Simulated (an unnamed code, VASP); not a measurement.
**Two plane-wave programs on Hf**

The input POSCAR:

```
Hf
1.0
   -1.8050000000      1.8050000000      1.8050000000
    1.8050000000     -1.8050000000      1.8050000000
    1.8050000000      1.8050000000     -1.8050000000
Hf
1
Direct
    0.0000000000      0.0000000000      0.0000000000
```

File INCAR.step1:

```
SYSTEM = Hf
ALGO = Normal
EDIFF = 1E-5
ENCUT = 600
GGA = PE
ISMEAR = -1
LASPH = .TRUE.
LCHARG = .FALSE.
LREAL = .FALSE.
LWAVE = .TRUE.
NBANDS = 11
NELM = 60
PREC = Accurate
SIGMA = 0.05
```

File INCAR.step2:

```
SYSTEM = Hf
ALGO = Normal
EDIFF = 1E-6
EDIFFG = -0.01
ENCUT = 600
GGA = PE
HFSCREEN = 0.2079
IBRION = 2
ISIF = 3
ISMEAR = -1
ISTART = 1
LASPH = .TRUE.
LCHARG = .FALSE.
LHFCALC = .TRUE.
LREAL = .FALSE.
LWAVE = .FALSE.
NELM = 60
NSW = 60
PREC = Accurate
PRECFOCK = Normal
SIGMA = 0.05
```

File KPOINTS:

```
k-points
0
G
  5 5 5
  0 0 0
```

File input:

```
crystal:
  lattice:
    - [-1.805, 1.805, 1.805]
    - [1.805, -1.805, 1.805]
    - [1.805, 1.805, -1.805]
  atoms:
    - { symbol: Hf, position: [0.0, 0.0, 0.0] }
hamiltonian:
  xc: hse06
  pseudopotentials: { kind: paw }
kpoints:
  mp_grid: { grid: [5, 5, 5] }
scf:
  occupations: { method: fermi_dirac, width: 0.05 }
output:
  forces: true
  stress: true
  eigenvalues: true
relax:
  f_tol: 0.01
  max_steps: 40
  cell: { stress_tol: 0.05 }
```

Alike in both runs: task relaxation of cell and atoms; functional HSE06; k mesh 5 × 5 × 5; occupations fermi-dirac, width 0.05 eV; no spin polarisation.

|  | VASP | unnamed code |
| --- | --- | --- |
| version | VASP 6.6.1 | unnamed code |
| potentials or method | VASP PAW PBE potentials, release 64 (Hf_pv) | unnamed-code PAW |
| plane-wave cutoff (eV) | 600 | 420 |
| valence electrons in the cell | 10 | 26 |

VASP gave:

* gap on the k mesh at the Fermi level, each at its own relaxed structure (eV): none
* relaxed volume (Å³/atom): 21.87
* relaxed length of the cell vector where the two differ most in proportion (Å): 3.051

Q: Which values does the unnamed code return?

A: gap on the k mesh at the Fermi level, each at its own relaxed structure (eV): none; relaxed volume (Å³/atom): 22.29; relaxed length of the cell vector where the two differ most in proportion (Å): 3.071.

A gap of «none» marks a metal or a gap that the smearing closes. VASP's potentials hold 10 valence electrons a cell and the unnamed code's 26, so a difference there can come from the potentials and not from the codes.

The k mesh is coarse, so the values compare programs but aren't converged. Spin-orbit coupling is off throughout. Noted on the unnamed code's run: the plane-wave basis is chosen anew once the cell has moved, so the energies of steps on either side of that aren't comparable.

Wall times: HSE06 cell relaxation in the unnamed code, 21 s on one NVIDIA H100 GPU, with 2 threads of AMD EPYC 7R13 (Zen 3). The times give a sense of scale, and aren't a controlled comparison. The hosts were shared, so the times are rough. The unnamed code was a development build.
